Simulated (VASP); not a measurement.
# MgI2 in VASP: further runs

Runs on MgI2. Level: PBE+D4. Tasks: single point.

Program: VASP 6.6.1. These are calculated values, not measurements. Logs are shortened: lines on timing, memory, paths and dates and some standing lists are left out, and cuts for length are marked.

## 1. The cell of the first run

The cell holds a sheet with vacuum, 3 atoms: a = 4.200 Å, b = 4.200 Å, c = 17.400 Å, α = 90.00°, β = 90.00°, γ = 120.00°.

## 2. Single point, PBE+D4

The input, INCAR:

```
SYSTEM = MgI2
ALGO = Normal
DIPOL = 0.5 0.5 0.500
EDIFF = 1E-6
ENCUT = 520
GGA = PE
GGA_COMPAT = .FALSE.
IDIPOL = 3
ISIF = 2
ISMEAR = 0
IVDW = 13
LASPH = .TRUE.
LCHARG = .FALSE.
LDIPOL = .TRUE.
LREAL = .FALSE.
LWAVE = .FALSE.
NBANDS = 15
NELM = 120
NELMDL = -8
PREC = Accurate
SIGMA = 0.03
```

The input, KPOINTS:

```
k-points
0
G
  12 12 1
  0 0 0
```

The input, POSCAR:

```
MgI2
1.0
    4.2000000000      0.0000000000      0.0000000000
   -2.1000000000      3.6373066959      0.0000000000
    0.0000000000      0.0000000000     17.4000000000
I Mg
2 1
Direct
    0.3333330000      0.6666670000      0.4022988506
    0.6666670000      0.3333330000      0.5977011494
    0.0000000000      0.0000000000      0.5000000000
```

Potentials or basis: VASP PAW PBE potentials, release 64 (I, Mg).

On the command line:

```bash
$ cat potpaw_PBE.64/I/POTCAR potpaw_PBE.64/Mg/POTCAR > POTCAR
$ mpirun -np 1 vasp_std > vasp.out
```

OUTCAR:

```text
SYSTEM = MgI2
   EDIFF = 1E-6
   ENCUT = 520
   GGA = PE
   ISIF = 2
   ISMEAR = 0
   IVDW = 13
   LASPH = .TRUE.
   LREAL = .FALSE.
   NELM = 120
   NELMDL = -8
   PREC = Accurate

 ion  position               nearest neighbor table
   1  0.333  0.667  0.402-   3 2.96   3 2.96   3 2.96
   2  0.667  0.333  0.598-   3 2.96   3 2.96   3 2.96
   3  0.000  0.000  0.500-   1 2.96   2 2.96   2 2.96   1 2.96   2 2.96   1 2.96

  LATTYP: Found a hexagonal cell.
 ALAT       =     4.2000000000
 C/A-ratio  =     4.1428571429

  Lattice vectors:

 A1 = (   4.2000000000,   0.0000000000,   0.0000000000)
 A2 = (  -2.1000000000,   3.6373066959,   0.0000000000)
 A3 = (   0.0000000000,   0.0000000000,  17.4000000000)

Analysis of symmetry for initial positions (statically):
=====================================================================
 Subroutine PRICEL returns:
 Original cell was already a primitive cell.

 Routine SETGRP: Setting up the symmetry group for a
 hexagonal supercell.

 Subroutine GETGRP returns: Found 12 space group operations
 (whereof 12 operations were pure point group operations)
 out of a pool of 24 trial point group operations.

The static configuration has the point symmetry D_3d.

Analysis of symmetry for dynamics (positions and initial velocities):
=====================================================================
 Subroutine PRICEL returns:
 Original cell was already a primitive cell.

 Routine SETGRP: Setting up the symmetry group for a
 hexagonal supercell.

 Subroutine GETGRP returns: Found 12 space group operations
 (whereof 12 operations were pure point group operations)
 out of a pool of 24 trial point group operations.

The dynamic configuration has the point symmetry D_3d.

 Subroutine INISYM returns: Found 12 space group operations
 (whereof 12 operations are pure point group operations),
 and found     1 'primitive' translations

----------------------------------------------------------------------------------------

                                     Primitive cell

  volume of cell :     265.8144

  direct lattice vectors                    reciprocal lattice vectors
     4.200000000  0.000000000  0.000000000     0.238095238  0.137464350  0.000000000
    -2.100000000  3.637306696  0.000000000     0.000000000  0.274928700  0.000000000
     0.000000000  0.000000000 17.400000000     0.000000000  0.000000000  0.057471264

  length of vectors
     4.200000000  4.200000000 17.400000000     0.274928700  0.274928700  0.057471264

  position of ions in fractional coordinates (direct lattice)
     0.333333000  0.666667000  0.402298851
     0.666667000  0.333333000  0.597701149
     0.000000000  0.000000000  0.500000000

  ion indices of the primitive-cell ions
   primitive index   ion index
                 1           1
                 2           2
                 3           3

----------------------------------------------------------------------------------------

 KPOINTS: k-points

Automatic generation of k-mesh.
 Grid dimensions read from file:
 generate k-points for:   12   12    1

 Generating k-lattice:

  Cartesian coordinates                     Fractional coordinates (reciprocal lattice)
     0.019841270  0.011455362  0.000000000     0.083333333  0.000000000  0.000000000
     0.000000000  0.022910725  0.000000000     0.000000000  0.083333333  0.000000000
     0.000000000  0.000000000  0.057471264     0.000000000  0.000000000  1.000000000

  Length of vectors
     0.022910725  0.022910725  0.057471264

  Shift w.r.t. Gamma in fractional coordinates (k-lattice)
     0.000000000  0.000000000  0.000000000

 Subroutine IBZKPT returns following result:
 ===========================================

 Found     19 irreducible k-points:

 Following reciprocal coordinates:
            Coordinates               Weight
  0.000000  0.000000  0.000000      1.000000
  0.083333 -0.000000  0.000000      6.000000
  0.166667  0.000000  0.000000      6.000000
  0.250000 -0.000000  0.000000      6.000000
  0.333333 -0.000000  0.000000      6.000000
  0.416667 -0.000000  0.000000      6.000000
[... 11 lines left out ...]
  0.333333  0.250000  0.000000     12.000000
  0.333333  0.333333  0.000000      2.000000
   k-points           NKPTS =     19   k-points in BZ     NKDIM =     19   number of bands    NBANDS=     15
   number of dos      NEDOS =    301   number of ions     NIONS =      3
   total plane-waves  NPLWV = 143360
   dimension x,y,z NGX =    32 NGY =   32 NGZ =  140
   dimension x,y,z NGXF=    64 NGYF=   64 NGZF=  280
   ions per type =               2   1
   NGX,Y,Z   is equivalent  to a cutoff of  12.67, 12.67, 13.38 a.u.
   NGXF,Y,Z  is equivalent  to a cutoff of  25.33, 25.33, 26.75 a.u.
 SYSTEM =  MgI2
   PREC   = accura    normal or accurate (medium, high low for compatibility)
   ISTART =      0    job   : 0-new  1-cont  2-samecut
   ICHARG =      2    charge: 1-file 2-atom 10-const
   ISPIN  =      1    spin polarized calculation?
   LNONCOLLINEAR =      F non collinear calculations
   LSORBIT =      F    spin-orbit coupling
   LASPH  =      T    aspherical Exc in radial PAW
   ENCUT  =  520.0 eV  38.22 Ry    6.18 a.u.   7.81  7.81 32.35*2*pi/ulx,y,z
   NELM   =    120;   NELMIN=  2; NELMDL= -8     # of ELM steps
   EDIFF  = 0.1E-05   stopping-criterion for ELM
   LREAL  =      F    real-space projection
   EDIFFG = 0.1E-04   stopping-criterion for IOM
   NSW    =      0    number of steps for IOM
   IBRION =     -1    ionic relax: 0-MD 1-quasi-New 2-CG
   NFREE  =      0    steps in history (QN), initial steepest desc. (CG)
   ISIF   =      2    stress and relaxation
   ISYM   =      2    0-nonsym 1-usesym 2-fastsym
   POTIM  = 0.5000    time-step for ionic-motion
   TEBEG  =    0.0;   TEEND  =   0.0 temperature during run
   PSTRESS=    0.0 pullay stress
   NELECT =      16.0000    total number of electrons
   NUPDOWN=      -1.0000    fix difference up-down
   EMIN   =  10.00;   EMAX   =-10.00  energy-range for DOS
   EFERMI =   0.00;   METHOD = LEGACY
   ISMEAR =     0;   SIGMA  =   0.03  broadening in eV -4-tet -1-fermi 0-gaus
   EFERMI_NEDOS =   21; number of points for ismear=-14 and -15
   IALGO  =     38    algorithm
   IMIX   =      4    mixing-type and parameters
     AMIX     =   0.40;   BMIX     =  1.00
     AMIX_MAG =   1.60;   BMIX_MAG =  1.00
  volume/ion in A,a.u.               =      88.60       597.93
  Fermi-wavevector in a.u.,A,eV,Ry     =   0.641587  1.212423  5.600613  0.411633
  Thomas-Fermi vector in A             =   1.707975
   LORBIT       =      0    0 simple, 1 ext, 2 COOP (PROOUT), +10 PAW based schemes
   GGA     = PE    functional components
   LHFCALC =     F    Hartree Fock is set to
   AEXX    =    0.0000 exact exchange contribution
   IVDW    =    13    specifies the selected vdW correction
   LEPSILON=     F    determine dielectric tensor
   LRPA    =     F    only Hartree local field effects (RPA)
 non-spin polarized calculation
 Gauss-broadening in eV      SIGMA  =   0.03
  energy-cutoff  :      520.00
  volume of cell :      265.81
 maximum number of plane-waves:      7186
 NGX is ok and might be reduce to    32

 number of electron      15.9999999 magnetization

 dipolmoment           0.000000      0.000000     -0.000000 electrons x Angstroem

 Free energy of the ion-electron system (eV)
  ---------------------------------------------------
  ext. energy  EPLUGINS =         0.00000000
  ---------------------------------------------------
  free energy    TOTEN  =        -7.72978786 eV

  energy without entropy =       -7.72978786  energy(sigma->0) =       -7.72978786

 E-fermi :  -2.9484     XC(G=0):  -3.7315

 val. band max:       -3.1079356560   @ k =   0.0000   0.0000   0.0000
 cond. band min:       0.4841524227   @ k =   0.5000  -0.0000   0.0000
 fundamental gap:      3.5920880786
 Fermi energy:        -2.9483545195

 k-point     1 :       0.0000    0.0000    0.0000
  band No.  band energies     occupation
      1     -14.8374      2.00000
      2     -14.3663      2.00000
      3      -5.9968      2.00000
      4      -3.7477      2.00000
      5      -3.3572      2.00000
      6      -3.3572      2.00000
      7      -3.1079      2.00000
      8      -3.1079      2.00000
      9       0.8131      0.00000
     10       1.7860      0.00000
     11       2.9140      0.00000
     12       3.0473      0.00000
     13       3.5881      0.00000
     14       3.5881      0.00000
     15       4.1086      0.00000

 k-point     2 :       0.0833   -0.0000    0.0000
  band No.  band energies     occupation
      1     -14.8052      2.00000
      2     -14.3463      2.00000
      3      -5.9663      2.00000
      4      -3.8208      2.00000
      5      -3.5522      2.00000
      6      -3.4419      2.00000
      7      -3.3319      2.00000
      8      -3.1213      2.00000
      9       1.0547      0.00000
     10       2.0678      0.00000
     11       2.8754      0.00000
     12       3.0722      0.00000
     13       3.4738      0.00000
     14       3.7083      0.00000
     15       4.2724      0.00000
[... 275 lines left out ...]
      3      -6.1553      2.00000
      4      -5.5161      2.00000
      5      -5.1998      2.00000
      6      -4.7163      2.00000
      7      -3.9501      2.00000
      8      -3.7189      2.00000
      9       1.2022      0.00000
     10       3.1293      0.00000
     11       3.4170      0.00000
     12       4.1834      0.00000
     13       4.5026      0.00000
     14       5.2010      0.00000
     15       5.2803      0.00000

 k-point    19 :       0.3333    0.3333    0.0000
  band No.  band energies     occupation
      1     -14.1110      2.00000
      2     -14.1110      2.00000
      3      -6.0846      2.00000
      4      -5.4002      2.00000
      5      -5.4002      2.00000
      6      -4.9344      2.00000
      7      -3.8331      2.00000
      8      -3.8331      2.00000
      9       1.2219      0.00000
     10       3.2814      0.00000
     11       3.2814      0.00000
     12       4.8456      0.00000
     13       4.8713      0.00000
     14       5.2521      0.00000
     15       5.2521      0.00000

------------------------ aborting loop because EDIFF is reached ----------------------------------------

 vacuum level on the upper side and lower side of the slab       (xc-potential included)        -0.132        -0.132

  DFT-D4 for vdW energy calculation

  Edisp (eV):   -0.65944

  FORCE on cell =-STRESS in cart. coord.  units (eV):
  Direction    XX          YY          ZZ          XY          YZ          ZX
  --------------------------------------------------------------------------------------
  -------------------------------------------------------------------------------------
  Total      -0.90349    -0.90349    -0.76942     0.00000     0.00000     0.00000
  in kB      -5.44573    -5.44573    -4.63759     0.00000     0.00000     0.00000
  external pressure =       -5.18 kB  Pullay stress =        0.00 kB

 VOLUME and BASIS-vectors are now :
 -----------------------------------------------------------------------------
  energy-cutoff  :      520.00
  volume of cell :      265.81
      direct lattice vectors                 reciprocal lattice vectors
     4.200000000  0.000000000  0.000000000     0.238095238  0.137464350  0.000000000
    -2.100000000  3.637306696  0.000000000     0.000000000  0.274928700  0.000000000
     0.000000000  0.000000000 17.400000000     0.000000000  0.000000000  0.057471264

 POSITION                                       TOTAL-FORCE (eV/Angst)
 -----------------------------------------------------------------------------------
     -0.00000      2.42487      7.00000         0.000000      0.000000      0.225740
      2.10000      1.21243     10.40000        -0.000000     -0.000000     -0.225740
      0.00000      0.00000      8.70000        -0.000000      0.000000      0.000000
 -----------------------------------------------------------------------------------
    total drift:                                0.000000     -0.000000      0.000000

  FREE ENERGIE OF THE ION-ELECTRON SYSTEM (eV)
  ---------------------------------------------------
  free  energy   TOTEN  =        -8.3892301277 eV

  energy  without entropy=       -8.3892301277  energy(sigma->0) =       -8.38923013

 vacuum level on the upper side and lower side of the slab         3.237         3.237
```

Run time: 1.8 min. Hardware: 1 thread of Intel Xeon (Emerald Rapids), shared host; peak memory 0.4 GiB.

Results:

```yaml
Free_energy: -8.3892 eV
Largest_force: 0.226 eV/Å
Band_gap_on_the_k_mesh: 3.59 eV (least direct gap 3.92 eV)
Dispersion_energy_per_atom: -0.220 eV
```

Forces in eV/Å, atoms in the order of the input:
```
I    0.000  0.000  0.226
I    0.000  0.000 -0.226
Mg   0.000  0.000  0.000
```

Levels at points of the mesh, in eV from the valence-band top:
```tsv
k point	band 5	band 6	band 7	band 8	band 9	band 10	band 11	band 12
(0.00, 0.00, 0.00)	-0.25	-0.25	0.00	0.00	3.92	4.89	6.02	6.16
(0.50, 0.00, 0.00)	-1.30	-1.09	-0.67	-0.42	3.59	5.44	5.71	6.56
```

Caveat: spin-orbit coupling is left out, which moves the levels of the heavy elements.

## 3. Single point, PBE+D4

This run uses another cell than the first one.

The input, INCAR:

```
PREC     = Accurate       # precision mode
ENCUT    = 520            # plane-wave cutoff, eV
EDIFF    = 1E-6           # SCF threshold, eV
ISMEAR   = 0              # smearing method
SIGMA    = 0.03           # smearing width, eV
LREAL    = False          # projectors in reciprocal space
LASPH    = True           # aspherical terms in the spheres
NELM     = 120            # most SCF steps
ALGO     = Normal         # electronic algorithm
ISIF     = 2              # what is computed and relaxed
LWAVE    = False          # write WAVECAR
LCHARG   = False          # write CHGCAR
LDIPOL   = True         
IDIPOL   = 3            
DIPOL    = 0.5 0.5 0.284
GGA      = PE             # functional
IVDW     = 13             # dispersion correction
NBANDS   = 15             # bands
GGA_COMPAT= False        
NELMDL   = -8
```

The input, KPOINTS:

```
regular mesh
0
Gamma
  12 12 1
```

The input, POSCAR:

```
MgI2
1.0
    4.1362844994      0.0000000000      0.0000000000
   -2.0681422497      3.5821274538      0.0000000000
    0.0000000000      0.0000000000     30.5999999982
I Mg
2 1
Direct
    0.3333333333      0.6666666667      0.2295063852
    0.6666666667      0.3333333333      0.3391210658
    0.0000000000      0.0000000000      0.2843137255
```

Potentials or basis: VASP PAW PBE potentials, release 64 (I, Mg).

On the command line:

```bash
$ cat potpaw_PBE.64/I/POTCAR potpaw_PBE.64/Mg/POTCAR > POTCAR
$ mpirun -np 1 vasp_std > vasp.out
```

It took 3.3 min on 1 thread of Intel Xeon (Emerald Rapids), shared host; peak memory 0.58 GiB.

It converged, with:

```
Free energy                : -8.4084 eV
Largest force              : 0.012 eV/Å
Band gap on the k mesh     : 3.63 eV (least direct gap 4.08 eV)
Dispersion energy per atom : -0.229 eV
```

Forces in eV/Å, atoms in the order of the input:
```
I    0.000  0.000  0.012
I    0.000  0.000 -0.012
Mg   0.000  0.000  0.000
```

Levels at points of the mesh, in eV from the valence-band top:
```
           k point  band 6  band 7  band 8  band 9  band 10  band 11
(0.00, 0.00, 0.00)   -0.28    0.00    0.00    4.08     4.93     5.96
(0.50, 0.00, 0.00)   -1.18   -0.75   -0.47    3.63     5.45     5.62
```

Caveat: spin-orbit coupling is left out, which moves the levels of the heavy elements.
